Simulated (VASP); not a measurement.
# InP (F-43m) in VASP: single point with PBE

Aim: the single point of InP with PBE.

Program: VASP 6.6.1. These are calculated values, not measurements. Logs are shortened: lines on timing, memory, paths and dates and some standing lists are left out, and cuts for length are marked.

### 1 The cell of the first run

The structure is cubic, space group F-43m (No. 216). The conventional cell has a = 5.960 Å, b = 5.960 Å, c = 5.960 Å, α = 90.00°, β = 90.00°, γ = 90.00°. In (site symmetry -43m) has 4 P at 2.58 Å within 3.4 Å. P (site symmetry -43m) has 4 In at 2.58 Å within 3.4 Å.

### 2 Single point, PBE

Input file INCAR:

```
PREC = Accurate
ENCUT = 500
EDIFF = 1E-6
ISMEAR = 0
SIGMA = 0.02
LREAL = F
LASPH = T
NELM = 120
ALGO = Normal
ISIF = 2
LWAVE = F
LCHARG = T
GGA = PE
LELF = T
LVHAR = T
NBANDS = 16
GGA_COMPAT = F
```

Input file KPOINTS:

```
regular mesh
0
Gamma
  8 8 8
```

Input file POSCAR:

```
InP
1.0
    0.0000000000      2.9799785081      2.9799785081
    2.9799785081      0.0000000000      2.9799785081
    2.9799785081      2.9799785081      0.0000000000
In P
1 1
Direct
    0.0000000000      0.0000000000      0.0000000000
    0.2500000000      0.2500000000      0.2500000000
```

Potentials or basis: VASP PAW PBE potentials, release 64 (In_d, P).

Command:

```bash
cat potpaw_PBE.64/In_d/POTCAR potpaw_PBE.64/P/POTCAR > POTCAR
mpirun -np 1 vasp_std > vasp.out
```

OUTCAR:

```text
PREC = Accurate
   ENCUT = 500
   EDIFF = 1E-6
   ISMEAR = 0
   LREAL = F
   LASPH = T
   NELM = 120
   ISIF = 2
   GGA = PE

 ion  position               nearest neighbor table
   1  0.000  0.000  0.000-   2 2.58   2 2.58   2 2.58   2 2.58
   2  0.250  0.250  0.250-   1 2.58   1 2.58   1 2.58   1 2.58

  LATTYP: Found a face centered cubic cell.
 ALAT       =     5.9599570162

  Lattice vectors:

 A1 = (   0.0000000000,   2.9799785081,   2.9799785081)
 A2 = (   2.9799785081,   0.0000000000,   2.9799785081)
 A3 = (   2.9799785081,   2.9799785081,   0.0000000000)

Analysis of symmetry for initial positions (statically):
=====================================================================
 Subroutine PRICEL returns:
 Original cell was already a primitive cell.

 Routine SETGRP: Setting up the symmetry group for a
 face centered cubic supercell.

 Subroutine GETGRP returns: Found 24 space group operations
 (whereof 24 operations were pure point group operations)
 out of a pool of 48 trial point group operations.

The static configuration has the point symmetry T_d .

Analysis of symmetry for dynamics (positions and initial velocities):
=====================================================================
 Subroutine PRICEL returns:
 Original cell was already a primitive cell.

 Routine SETGRP: Setting up the symmetry group for a
 face centered cubic supercell.

 Subroutine GETGRP returns: Found 24 space group operations
 (whereof 24 operations were pure point group operations)
 out of a pool of 48 trial point group operations.

The dynamic configuration has the point symmetry T_d .

 Subroutine INISYM returns: Found 24 space group operations
 (whereof 24 operations are pure point group operations),
 and found     1 'primitive' translations

----------------------------------------------------------------------------------------

                                     Primitive cell

  volume of cell :      52.9260

  direct lattice vectors                    reciprocal lattice vectors
     0.000000000  2.979978508  2.979978508    -0.167786445  0.167786445  0.167786445
     2.979978508  0.000000000  2.979978508     0.167786445 -0.167786445  0.167786445
     2.979978508  2.979978508  0.000000000     0.167786445  0.167786445 -0.167786445

  length of vectors
     4.214326022  4.214326022  4.214326022     0.290614648  0.290614648  0.290614648

  position of ions in fractional coordinates (direct lattice)
     0.000000000  0.000000000  0.000000000
     0.250000000  0.250000000  0.250000000

  ion indices of the primitive-cell ions
   primitive index   ion index
                 1           1
                 2           2

----------------------------------------------------------------------------------------

 KPOINTS: regular mesh

Automatic generation of k-mesh.
 Grid dimensions read from file:
 generate k-points for:    8    8    8

 Generating k-lattice:

  Cartesian coordinates                     Fractional coordinates (reciprocal lattice)
    -0.020973306  0.020973306  0.020973306     0.125000000  0.000000000  0.000000000
     0.020973306 -0.020973306  0.020973306     0.000000000  0.125000000  0.000000000
     0.020973306  0.020973306 -0.020973306     0.000000000  0.000000000  0.125000000

  Length of vectors
     0.036326831  0.036326831  0.036326831

  Shift w.r.t. Gamma in fractional coordinates (k-lattice)
     0.000000000  0.000000000  0.000000000

 Subroutine IBZKPT returns following result:
 ===========================================

 Found     29 irreducible k-points:

 Following reciprocal coordinates:
            Coordinates               Weight
  0.000000  0.000000  0.000000      1.000000
  0.125000  0.000000  0.000000      8.000000
  0.250000  0.000000  0.000000      8.000000
  0.375000  0.000000  0.000000      8.000000
  0.500000  0.000000  0.000000      4.000000
  0.125000  0.125000  0.000000      6.000000
[... 16 lines left out ...]
  0.500000  0.250000  0.125000     48.000000
 -0.375000  0.250000  0.125000     24.000000
 [... further k-points ...]
   k-points           NKPTS =     29   k-points in BZ     NKDIM =     29   number of bands    NBANDS=     16
   number of dos      NEDOS =    301   number of ions     NIONS =      2
   total plane-waves  NPLWV =  32768
   dimension x,y,z NGX =    32 NGY =   32 NGZ =   32
   dimension x,y,z NGXF=    64 NGYF=   64 NGZF=   64
   ions per type =               1   1
   NGX,Y,Z   is equivalent  to a cutoff of  12.62, 12.62, 12.62 a.u.
   NGXF,Y,Z  is equivalent  to a cutoff of  25.25, 25.25, 25.25 a.u.
 SYSTEM =  unknown system
   PREC   = accura    normal or accurate (medium, high low for compatibility)
   ISTART =      0    job   : 0-new  1-cont  2-samecut
   ICHARG =      2    charge: 1-file 2-atom 10-const
   ISPIN  =      1    spin polarized calculation?
   LNONCOLLINEAR =      F non collinear calculations
   LSORBIT =      F    spin-orbit coupling
   LASPH  =      T    aspherical Exc in radial PAW
   ENCUT  =  500.0 eV  36.75 Ry    6.06 a.u.   7.68  7.68  7.68*2*pi/ulx,y,z
   NELM   =    120;   NELMIN=  2; NELMDL= -5     # of ELM steps
   EDIFF  = 0.1E-05   stopping-criterion for ELM
   LREAL  =      F    real-space projection
   EDIFFG = 0.1E-04   stopping-criterion for IOM
   NSW    =      0    number of steps for IOM
   IBRION =     -1    ionic relax: 0-MD 1-quasi-New 2-CG
   NFREE  =      0    steps in history (QN), initial steepest desc. (CG)
   ISIF   =      2    stress and relaxation
   ISYM   =      2    0-nonsym 1-usesym 2-fastsym
   POTIM  = 0.5000    time-step for ionic-motion
   TEBEG  =    0.0;   TEEND  =   0.0 temperature during run
   PSTRESS=    0.0 pullay stress
   NELECT =      18.0000    total number of electrons
   NUPDOWN=      -1.0000    fix difference up-down
   EMIN   =  10.00;   EMAX   =-10.00  energy-range for DOS
   EFERMI =   0.00;   METHOD = LEGACY
   ISMEAR =     0;   SIGMA  =   0.02  broadening in eV -4-tet -1-fermi 0-gaus
   EFERMI_NEDOS =   21; number of points for ismear=-14 and -15
   IALGO  =     38    algorithm
   IMIX   =      4    mixing-type and parameters
     AMIX     =   0.40;   BMIX     =  1.00
     AMIX_MAG =   1.60;   BMIX_MAG =  1.00
  volume/ion in A,a.u.               =      26.46       178.58
  Fermi-wavevector in a.u.,A,eV,Ry     =   1.142727  2.159441 17.766832  1.305825
  Thomas-Fermi vector in A             =   2.279424
   LORBIT       =      0    0 simple, 1 ext, 2 COOP (PROOUT), +10 PAW based schemes
   GGA     = PE    functional components
   LHFCALC =     F    Hartree Fock is set to
   AEXX    =    0.0000 exact exchange contribution
   IVDW    =     0    specifies the selected vdW correction
   LEPSILON=     F    determine dielectric tensor
   LRPA    =     F    only Hartree local field effects (RPA)
 non-spin polarized calculation
 Gauss-broadening in eV      SIGMA  =   0.02
  energy-cutoff  :      500.00
  volume of cell :       52.93
 maximum number of plane-waves:      1363
   NGX = 15   NGY = 15   NGZ = 15

 number of electron      18.0000005 magnetization

 Free energy of the ion-electron system (eV)
  ---------------------------------------------------
  ext. energy  EPLUGINS =         0.00000000
  ---------------------------------------------------
  free energy    TOTEN  =        -8.40624876 eV

  energy without entropy =       -8.40624876  energy(sigma->0) =       -8.40624876

 E-fermi :   4.7563     XC(G=0):  -9.0621

 val. band max:        4.6548725386   @ k =   0.0000   0.0000   0.0000
 cond. band min:       5.0923987278   @ k =   0.0000   0.0000   0.0000
 fundamental gap:      0.4375261891
 Fermi energy:         4.7562701427

 k-point     1 :       0.0000    0.0000    0.0000
  band No.  band energies     occupation
      1      -9.4409      2.00000
      2      -9.4409      2.00000
      3      -9.4409      2.00000
      4      -9.3125      2.00000
      5      -9.3125      2.00000
      6      -6.5304      2.00000
[... 8 lines left out ...]
     15      14.0230      0.00000
     16      14.0230      0.00000

 k-point     2 :       0.1250    0.0000    0.0000
  band No.  band energies     occupation
      1      -9.4560      2.00000
      2      -9.4346      2.00000
      3      -9.4346      2.00000
      4      -9.3124      2.00000
      5      -9.3124      2.00000
      6      -6.3660      2.00000
[... 8 lines left out ...]
     15      13.4156      0.00000
     16      13.7765      0.00000

 k-point     3 :       0.2500    0.0000    0.0000
  band No.  band energies     occupation
      1      -9.4910      2.00000
      2      -9.4213      2.00000
      3      -9.4213      2.00000
      4      -9.3102      2.00000
      5      -9.3102      2.00000
      6      -5.9079      2.00000
[... 8 lines left out ...]
     15      13.1962      0.00000
     16      13.6878      0.00000

 k-point     4 :       0.3750    0.0000    0.0000
  band No.  band energies     occupation
      1      -9.5244      2.00000
      2      -9.4112      2.00000
      3      -9.4112      2.00000
      4      -9.3046      2.00000
      5      -9.3045      2.00000
      6      -5.3029      2.00000
[... 8 lines left out ...]
     15      14.0780      0.00000
     16      14.0780      0.00000
[... 324 lines left out ...]
 k-point    22 :       0.3750    0.2500    0.1250
  band No.  band energies     occupation
      1      -9.5234      2.00000
      2      -9.4050      2.00000
      3      -9.3997      2.00000
      4      -9.3247      2.00000
      5      -9.2997      2.00000
      6      -5.5272      2.00000
[... 8 lines left out ...]
     15      14.7073      0.00000
     16      16.0411      0.00000

 k-point    23 :       0.5000    0.2500    0.1250
  band No.  band energies     occupation
      1      -9.5433      2.00000
      2      -9.4005      2.00000
      3      -9.3875      2.00000
      4      -9.3214      2.00000
      5      -9.2994      2.00000
      6      -4.9760      2.00000
[... 8 lines left out ...]
     15      15.2759      0.00000
     16      15.9171      0.00000

 k-point    24 :      -0.3750    0.2500    0.1250
  band No.  band energies     occupation
      1      -9.5505      2.00000
      2      -9.4000      2.00000
      3      -9.3832      2.00000
      4      -9.3165      2.00000
      5      -9.3014      2.00000
      6      -4.6768      2.00000
[... 8 lines left out ...]
     15      15.2229      0.00000
     16      15.7942      0.00000

 [... further k-points ...]

------------------------ aborting loop because EDIFF is reached ----------------------------------------

  FORCE on cell =-STRESS in cart. coord.  units (eV):
  Direction    XX          YY          ZZ          XY          YZ          ZX
  --------------------------------------------------------------------------------------
  -------------------------------------------------------------------------------------
  Total       -0.0235259     -0.0235259     -0.0235259      0.0000000      0.0000000     -0.0000000
  in kB       -0.7121758     -0.7121758     -0.7121758      0.0000000      0.0000000     -0.0000000
  external PRESSURE =      -0.7121758 kB  Pullay stress =       0.0000000 kB

 VOLUME and BASIS-vectors are now :
 -----------------------------------------------------------------------------
  energy-cutoff  :      500.00
  volume of cell :       52.93
      direct lattice vectors                 reciprocal lattice vectors
     0.000000000  2.979978508  2.979978508    -0.167786445  0.167786445  0.167786445
     2.979978508  0.000000000  2.979978508     0.167786445 -0.167786445  0.167786445
     2.979978508  2.979978508  0.000000000     0.167786445  0.167786445 -0.167786445

 POSITION                                       TOTAL-FORCE (eV/Angst)
 -----------------------------------------------------------------------------------
      0.00000      0.00000      0.00000         0.000000      0.000000      0.000000
      1.48999      1.48999      1.48999        -0.000000     -0.000000     -0.000000
 -----------------------------------------------------------------------------------
    total drift:                               -0.000000     -0.000000     -0.000000

  FREE ENERGIE OF THE ION-ELECTRON SYSTEM (eV)
  ---------------------------------------------------
  free  energy   TOTEN  =        -8.4062487587 eV

  energy  without entropy=       -8.4062487587  energy(sigma->0) =       -8.40624876
```

Run time: 13 s. Hardware: 1 thread of Intel Xeon 8481C, shared host; peak memory 0.18 GiB.

Results:

```
Free energy            : -8.4062 eV
Pressure               : -0.1 GPa
Band gap on the k mesh : 0.44 eV
```

Caveat: semilocal functionals underestimate gaps, and a narrow one can read as zero; spin-orbit coupling is left out, which moves the levels of the heavy elements.
